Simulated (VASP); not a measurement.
# Si (P4_2/mmc) in VASP: single point with PBE

Aim: the single point of Si with PBE.

Everything below comes from runs of VASP 6.6.1. Logs are shortened: lines on timing, memory, paths and dates and some standing lists are left out, and cuts for length are marked.

## (1) The cell of the first run

It takes space group P4_2/mmc (No. 131, tetragonal). The conventional cell has a = 5.099 Å, b = 5.099 Å, c = 3.276 Å, α = 90.00°, β = 90.00°, γ = 90.00°. Si (site symmetry m2m) has 8 Si at 2.40 to 3.28 Å within 3.3 Å.

## (2) Single point, PBE

File INCAR:

```
PREC = Accurate ; ENCUT = 500
EDIFF = 1E-6 ; ISMEAR = 0
SIGMA = 0.1 ; LREAL = False
LASPH = True ; NELM = 120
ALGO = Normal ; ISIF = 2
LWAVE = False ; LCHARG = True
GGA = PE ; LELF = True
LVHAR = True ; NBANDS = 16
GGA_COMPAT = False
```

File KPOINTS:

```
Automatic mesh
0
Gamma
  10 10 14
  0.5 0.5 0.5
```

File POSCAR:

```
Si
1.0
    5.0985015526      0.0000000000      0.0000000000
    0.0000000000      5.0985015526      0.0000000000
    0.0000000000      0.0000000000      3.2756412319
Si
4
Direct
    0.5000000000      0.7646931445      0.5000000000
    0.7646931445      0.5000000000      0.0000000000
    0.2353068555      0.5000000000      0.0000000000
    0.5000000000      0.2353068555      0.5000000000
```

Potentials or basis: VASP PAW PBE potentials, release 64 (Si).

Run with:

```
cat potpaw_PBE.64/Si/POTCAR > POTCAR
mpirun -np 1 vasp_std > vasp.out
```

OUTCAR:

```text
PREC = Accurate
   ENCUT = 500
   EDIFF = 1E-6
   ISMEAR = 0
   LREAL = False
   LASPH = True
   NELM = 120
   ISIF = 2
   GGA = PE

 ion  position               nearest neighbor table
   1  0.500  0.765  0.500-   4 2.40   3 2.51   2 2.51   2 2.51   3 2.51   4 2.70
   2  0.765  0.500  0.000-   3 2.40   1 2.51   4 2.51   1 2.51   4 2.51   3 2.70
   3  0.235  0.500  0.000-   2 2.40   1 2.51   4 2.51   1 2.51   4 2.51   2 2.70
   4  0.500  0.235  0.500-   1 2.40   2 2.51   3 2.51   2 2.51   3 2.51   1 2.70

  LATTYP: Found a simple tetragonal cell.
 ALAT       =     5.0985015526
 C/A-ratio  =     0.6424713611

  Lattice vectors:

 A1 = (   5.0985015526,   0.0000000000,   0.0000000000)
 A2 = (   0.0000000000,   5.0985015526,   0.0000000000)
 A3 = (   0.0000000000,   0.0000000000,   3.2756412319)

Analysis of symmetry for initial positions (statically):
=====================================================================
 Subroutine PRICEL returns:
 Original cell was already a primitive cell.

 Routine SETGRP: Setting up the symmetry group for a
 simple tetragonal supercell.

 Subroutine GETGRP returns: Found 16 space group operations
 (whereof  8 operations were pure point group operations)
 out of a pool of 16 trial point group operations.

The static configuration has the point symmetry D_2h.
 The point group associated with its full space group is D_4h.

Analysis of symmetry for dynamics (positions and initial velocities):
=====================================================================
 Subroutine PRICEL returns:
 Original cell was already a primitive cell.

 Routine SETGRP: Setting up the symmetry group for a
 simple tetragonal supercell.

 Subroutine GETGRP returns: Found 16 space group operations
 (whereof  8 operations were pure point group operations)
 out of a pool of 16 trial point group operations.

The dynamic configuration has the point symmetry D_2h.
 The point group associated with its full space group is D_4h.

 Subroutine INISYM returns: Found 16 space group operations
 (whereof  8 operations are pure point group operations),
 and found     1 'primitive' translations

----------------------------------------------------------------------------------------

                                     Primitive cell

  volume of cell :      85.1494

  direct lattice vectors                    reciprocal lattice vectors
     5.098501553  0.000000000  0.000000000     0.196136059  0.000000000  0.000000000
     0.000000000  5.098501553  0.000000000     0.000000000  0.196136059  0.000000000
     0.000000000  0.000000000  3.275641232     0.000000000  0.000000000  0.305283738

  length of vectors
     5.098501553  5.098501553  3.275641232     0.196136059  0.196136059  0.305283738

  position of ions in fractional coordinates (direct lattice)
     0.500000000  0.764693145  0.500000000
     0.764693145  0.500000000  0.000000000
     0.235306855  0.500000000  0.000000000
     0.500000000  0.235306855  0.500000000

  ion indices of the primitive-cell ions
   primitive index   ion index
                 1           1
                 2           2
                 3           3
                 4           4

----------------------------------------------------------------------------------------

 KPOINTS: Automatic mesh

Automatic generation of k-mesh.
 Grid dimensions read from file:
 generate k-points for:   10   10   14

 Generating k-lattice:

  Cartesian coordinates                     Fractional coordinates (reciprocal lattice)
     0.019613606  0.000000000  0.000000000     0.100000000  0.000000000  0.000000000
     0.000000000  0.019613606  0.000000000     0.000000000  0.100000000  0.000000000
     0.000000000  0.000000000  0.021805981     0.000000000  0.000000000  0.071428571

  Length of vectors
     0.019613606  0.019613606  0.021805981

  Shift w.r.t. Gamma in fractional coordinates (k-lattice)
     0.500000000  0.500000000  0.500000000

 Subroutine IBZKPT returns following result:
 ===========================================

 Found    105 irreducible k-points:

 Following reciprocal coordinates:
            Coordinates               Weight
  0.050000  0.050000  0.035714      8.000000
  0.150000  0.050000  0.035714     16.000000
  0.250000  0.050000  0.035714     16.000000
  0.350000  0.050000  0.035714     16.000000
  0.450000  0.050000  0.035714     16.000000
  0.150000  0.150000  0.035714      8.000000
[... 16 lines left out ...]
  0.350000  0.150000  0.107143     16.000000
  0.450000  0.150000  0.107143     16.000000
 [... further k-points ...]
   k-points           NKPTS =    105   k-points in BZ     NKDIM =    105   number of bands    NBANDS=     16
   number of dos      NEDOS =    301   number of ions     NIONS =      4
   total plane-waves  NPLWV =  38400
   dimension x,y,z NGX =    40 NGY =   40 NGZ =   24
   dimension x,y,z NGXF=    80 NGYF=   80 NGZF=   48
   ions per type =               4
   NGX,Y,Z   is equivalent  to a cutoff of  13.04, 13.04, 12.18 a.u.
   NGXF,Y,Z  is equivalent  to a cutoff of  26.09, 26.09, 24.36 a.u.
 SYSTEM =  unknown system
   PREC   = accura    normal or accurate (medium, high low for compatibility)
   ISTART =      0    job   : 0-new  1-cont  2-samecut
   ICHARG =      2    charge: 1-file 2-atom 10-const
   ISPIN  =      1    spin polarized calculation?
   LNONCOLLINEAR =      F non collinear calculations
   LSORBIT =      F    spin-orbit coupling
   LASPH  =      T    aspherical Exc in radial PAW
   ENCUT  =  500.0 eV  36.75 Ry    6.06 a.u.   9.30  9.30  5.97*2*pi/ulx,y,z
   NELM   =    120;   NELMIN=  2; NELMDL= -5     # of ELM steps
   EDIFF  = 0.1E-05   stopping-criterion for ELM
   LREAL  =      F    real-space projection
   EDIFFG = 0.1E-04   stopping-criterion for IOM
   NSW    =      0    number of steps for IOM
   IBRION =     -1    ionic relax: 0-MD 1-quasi-New 2-CG
   NFREE  =      0    steps in history (QN), initial steepest desc. (CG)
   ISIF   =      2    stress and relaxation
   ISYM   =      2    0-nonsym 1-usesym 2-fastsym
   POTIM  = 0.5000    time-step for ionic-motion
   TEBEG  =    0.0;   TEEND  =   0.0 temperature during run
   PSTRESS=    0.0 pullay stress
   NELECT =      16.0000    total number of electrons
   NUPDOWN=      -1.0000    fix difference up-down
   EMIN   =  10.00;   EMAX   =-10.00  energy-range for DOS
   EFERMI =   0.00;   METHOD = LEGACY
   ISMEAR =     0;   SIGMA  =   0.10  broadening in eV -4-tet -1-fermi 0-gaus
   EFERMI_NEDOS =   21; number of points for ismear=-14 and -15
   IALGO  =     38    algorithm
   IMIX   =      4    mixing-type and parameters
     AMIX     =   0.40;   BMIX     =  1.00
     AMIX_MAG =   1.60;   BMIX_MAG =  1.00
  volume/ion in A,a.u.               =      21.29       143.65
  Fermi-wavevector in a.u.,A,eV,Ry     =   0.937679  1.771957 11.962821  0.879243
  Thomas-Fermi vector in A             =   2.064815
   LORBIT       =      0    0 simple, 1 ext, 2 COOP (PROOUT), +10 PAW based schemes
   GGA     = PE    functional components
   LHFCALC =     F    Hartree Fock is set to
   AEXX    =    0.0000 exact exchange contribution
   IVDW    =     0    specifies the selected vdW correction
   LEPSILON=     F    determine dielectric tensor
   LRPA    =     F    only Hartree local field effects (RPA)
 non-spin polarized calculation
 Gauss-broadening in eV      SIGMA  =   0.10
  energy-cutoff  :      500.00
  volume of cell :       85.15
 maximum number of plane-waves:      2182
 NGX is ok and might be reduce to    40

 number of electron      16.0000000 magnetization

 Free energy of the ion-electron system (eV)
  ---------------------------------------------------
  ext. energy  EPLUGINS =         0.00000000
  ---------------------------------------------------
  free energy    TOTEN  =       -19.50740807 eV

  energy without entropy =      -19.49857361  energy(sigma->0) =      -19.50299084

 E-fermi :   5.6823     XC(G=0):  -9.0216

 val. band max:        5.6765476632   @ k =   0.3500   0.0500   0.2500
 cond. band min:       5.6877120059   @ k =   0.3500   0.2500   0.1786
 fundamental gap:      0.0111643427
 Fermi energy:         5.6823183490

 k-point     1 :       0.0500    0.0500    0.0357
  band No.  band energies     occupation
      1      -7.6247      2.00000
      2      -1.9654      2.00000
      3      -1.6436      2.00000
      4      -1.0005      2.00000
      5       0.0509      2.00000
      6       4.0105      2.00000
[... 8 lines left out ...]
     15      12.3377      0.00000
     16      12.4522      0.00000

 k-point     2 :       0.1500    0.0500    0.0357
  band No.  band energies     occupation
      1      -7.5655      2.00000
      2      -2.6276      2.00000
      3      -1.6944      2.00000
      4      -0.6474      2.00000
      5       0.6733      2.00000
      6       3.6779      2.00000
[... 8 lines left out ...]
     15      11.4242      0.00000
     16      12.4672      0.00000

 k-point     3 :       0.2500    0.0500    0.0357
  band No.  band energies     occupation
      1      -7.4607      2.00000
      2      -3.2886      2.00000
      3      -1.6465      2.00000
      4      -0.5248      2.00000
      5       1.6645      2.00000
      6       3.2511      2.00000
[... 8 lines left out ...]
     15      11.7301      0.00000
     16      12.5521      0.00000

 k-point     4 :       0.3500    0.0500    0.0357
  band No.  band energies     occupation
      1      -7.3417      2.00000
      2      -3.7929      2.00000
      3      -1.5898      2.00000
      4      -0.4604      2.00000
      5       2.6822      2.00000
      6       2.9346      2.00000
[... 8 lines left out ...]
     15      12.1839      0.00000
     16      12.4360      0.00000
[... 324 lines left out ...]
 k-point    22 :       0.2500    0.1500    0.1071
  band No.  band energies     occupation
      1      -7.2645      2.00000
      2      -3.1594      2.00000
      3      -2.3066      2.00000
      4       0.5270      2.00000
      5       1.7721      2.00000
      6       3.0529      2.00000
[... 8 lines left out ...]
     15      11.6120      0.00000
     16      12.4389      0.00000

 k-point    23 :       0.3500    0.1500    0.1071
  band No.  band energies     occupation
      1      -7.1430      2.00000
      2      -3.6494      2.00000
      3      -2.2819      2.00000
      4       0.6370      2.00000
      5       2.5087      2.00000
      6       2.9201      2.00000
[... 8 lines left out ...]
     15      11.6485      0.00000
     16      12.7564      0.00000

 k-point    24 :       0.4500    0.1500    0.1071
  band No.  band energies     occupation
      1      -7.0579      2.00000
      2      -3.9264      2.00000
      3      -2.2570      2.00000
      4       0.6883      2.00000
      5       2.4474      2.00000
      6       3.1371      2.00000
[... 8 lines left out ...]
     15      11.4478      0.00000
     16      12.9461      0.00000

 [... further k-points ...]

------------------------ aborting loop because EDIFF is reached ----------------------------------------

  FORCE on cell =-STRESS in cart. coord.  units (eV):
  Direction    XX          YY          ZZ          XY          YZ          ZX
  --------------------------------------------------------------------------------------
  -------------------------------------------------------------------------------------
  Total       -0.0861062     -0.0861062     -0.0007094     -0.0000000      0.0000000      0.0000000
  in kB       -1.6201804     -1.6201804     -0.0133487     -0.0000000      0.0000000      0.0000000
  external PRESSURE =      -1.0845698 kB  Pullay stress =       0.0000000 kB

 VOLUME and BASIS-vectors are now :
 -----------------------------------------------------------------------------
  energy-cutoff  :      500.00
  volume of cell :       85.15
      direct lattice vectors                 reciprocal lattice vectors
     5.098501553  0.000000000  0.000000000     0.196136059  0.000000000  0.000000000
     0.000000000  5.098501553  0.000000000     0.000000000  0.196136059  0.000000000
     0.000000000  0.000000000  3.275641232     0.000000000  0.000000000  0.305283738

 POSITION                                       TOTAL-FORCE (eV/Angst)
 -----------------------------------------------------------------------------------
      2.54925      3.89879      1.63782         0.000000     -0.006885     -0.000000
      3.89879      2.54925      0.00000        -0.006885     -0.000000      0.000000
      1.19971      2.54925      0.00000         0.006885      0.000000     -0.000000
      2.54925      1.19971      1.63782        -0.000000      0.006885      0.000000
 -----------------------------------------------------------------------------------
    total drift:                                0.000000     -0.000000     -0.000000

  FREE ENERGIE OF THE ION-ELECTRON SYSTEM (eV)
  ---------------------------------------------------
  free  energy   TOTEN  =       -19.5074080695 eV

  energy  without entropy=      -19.4985736124  energy(sigma->0) =      -19.50299084
```

It took 1.7 min on 1 thread of Intel Xeon 8481C, shared host; peak memory 0.24 GiB.

Results:

```
Free energy            : -19.5074 eV
Pressure               : -0.1 GPa
Largest force          : 0.007 eV/Å
Band gap on the k mesh : zero (bands 8 and 9 overlap by 3.46 eV)
```

Forces on the atoms (eV/Å):
```
Si   0.000 -0.007  0.000
Si  -0.007  0.000  0.000
Si   0.007  0.000  0.000
Si   0.000  0.007  0.000
```

Levels at points of the mesh, in eV from the Fermi level:
```
           k point  band 6  band 7  band 8  band 9  band 10  band 11
(0.05, 0.05, 0.04)   -1.67   -1.64    1.66    1.67     1.78     3.59
```
